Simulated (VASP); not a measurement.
Input of a VASP 6.6.1 run:

The input INCAR:

```
SYSTEM = NaCd15Se16
ALGO = Normal
EDIFF = 1E-6
ENCUT = 520
GGA = PE
ISIF = 2
ISMEAR = -1
ISPIN = 2
LASPH = .True.
LCHARG = .False.
LORBIT = 11
LREAL = Auto
LUSENCCL = .False.
LWAVE = .False.
MAGMOM = 1 0 0 0 0 0 0 0 0 0 0 0 0 0 0 0 0 0 0 0 0 0 0 0 0 0 0 0 0 0 0 0
NBANDS = 168
NELM = 150
PREC = Accurate
SIGMA = 0.01
```

The input KPOINTS:

```
k-points
0
Gamma
  3 3 2
  0 0 0
```

File POSCAR:

```
NaCd15Se16
1.0
    8.6000000000      0.0000000000      0.0000000000
   -4.3000000000      7.4478184726      0.0000000000
    0.0000000000      0.0000000000     14.0400000000
Na Cd Se
1 15 16
Direct
    0.1666666667      0.3333333333      0.0112368326
    0.1666666667      0.3333333333      0.5008016191
    0.1756812848      0.8378406424     -0.0016651341
    0.1614929082      0.8307464541      0.5029076596
    0.6621593576      0.3243187152     -0.0016651341
    0.6692535459      0.3385070918      0.5029076596
    0.6621593576      0.8378406424     -0.0016651341
    0.6692535459      0.8307464541      0.5029076596
    0.3334786821      0.1665213179      0.2551290037
    0.3343499771      0.1656500229      0.7516670684
    0.3334786821      0.6669573641      0.2551290037
    0.3343499771      0.6686999543      0.7516670684
    0.8330426359      0.1665213179      0.2551290037
    0.8313000457      0.1656500229      0.7516670684
    0.8333333333      0.6666666667      0.2443126592
    0.8333333333      0.6666666667      0.7585167295
    0.1666666667      0.3333333333      0.2019089446
    0.1666666667      0.3333333333      0.6887727170
    0.1702643931      0.8351321966      0.1877641511
    0.1629130806      0.8314565403      0.6897757694
    0.6648678034      0.3297356069      0.1877641511
    0.6685434597      0.3370869194      0.6897757694
    0.6648678034      0.8351321966      0.1877641511
    0.6685434597      0.8314565403      0.6897757694
    0.3348209177      0.1651790823      0.4429761039
    0.3335760927      0.1664239073      0.9365458901
    0.3348209177      0.6696418355      0.4429761039
    0.3335760927      0.6671521853      0.9365458901
    0.8303581645      0.1651790823      0.4429761039
    0.8328478147      0.1664239073      0.9365458901
    0.8333333333      0.6666666667      0.4337091463
    0.8333333333      0.6666666667      0.9454398153
```

Potentials or basis: VASP PAW PBE potentials, release 64 (Na_pv, Cd, Se).

Launch:

```console
$ cat potpaw_PBE.64/Na_pv/POTCAR potpaw_PBE.64/Cd/POTCAR potpaw_PBE.64/Se/POTCAR > POTCAR
$ mpirun -np 1 vasp_std > vasp.out
```

Problem. What does it give for the net moment?

Solution. 0.00 μB per cell.

Problem. Predict the largest force.

Solution. 0.030 eV/Å.

Problem. What does it give for the pressure?

Solution. 3.3 GPa.

Stress tensor (GPa, compression positive):
```
3.17 0.00 0.00
0.00 3.17 0.00
0.00 0.00 3.55
```

Run time: the PBE single point behind this (32 atoms in its input) took 8.2 min of wall time on one NVIDIA H100 GPU, with one MPI rank of Intel Xeon Platinum 8481C (Sapphire Rapids). The host and GPU were shared, so the time is rough.
